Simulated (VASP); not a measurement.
Set up this calculation in VASP 6.6.1, as the native input.

```
Task                   : single point
Functional             : LDA
Potentials or basis    : VASP PAW LDA potentials, release 64 (P, W_sv)
Cutoff                 : 500 eV
k mesh                 : 6 × 12 × 6
Occupations            : fermi-dirac, width 0.15 eV
Spin                   : no spin polarisation
Dipole correction      : no
Further INCAR settings : ALGO = Normal; EDIFF = 1e-06; NBANDS = 48
```

The structure of PW lies in POSCAR:

```
PW
1.0
    5.6698829736      0.0000000000      0.0000000000
    0.0000000000      3.2061926339      0.0000000000
    0.0000000000      0.0000000000      6.1961244072
P W
4 4
Direct
    0.8167926187      0.7500000000      0.5648615646
    0.1832073813      0.2500000000      0.4351384354
    0.6832073813      0.2500000000      0.0648615646
    0.3167926187      0.7500000000      0.9351384354
   -0.0127469514      0.7500000000      0.1888639698
    0.0127469514      0.2500000000      0.8111360302
    0.5127469514      0.2500000000      0.6888639698
    0.4872530486      0.7500000000      0.3111360302
```

The input as run:

INCAR

```
PREC = Accurate
ENCUT = 500
EDIFF = 1E-6
ISMEAR = -1
SIGMA = 0.15
LREAL = F
LASPH = T
NELM = 120
ALGO = Normal
ISIF = 2
LWAVE = F
LCHARG = F
GGA = CA
NBANDS = 48
GGA_COMPAT = F
```

KPOINTS

```
regular mesh
0
Gamma
  6 12 6
```

Potentials or basis: VASP PAW LDA potentials, release 64 (P, W_sv).

Run with:

```sh
$ cat potpaw_LDA.64/P/POTCAR potpaw_LDA.64/W_sv/POTCAR > POTCAR
$ mpirun -np 1 vasp_std > vasp.out
```

Results of the run:

- Pressure: 1.0 GPa
- Largest force: 0.023 eV/Å
- Band gap on the k mesh: zero (bands 38 and 39 overlap by 1.50 eV)

Caveat: spin-orbit coupling is left out, which moves the levels of the heavy elements.

Run time: 7.4 min on 1 thread of Oxide Virtual Turin-like Processor (shared host), peak memory 0.44 GiB.
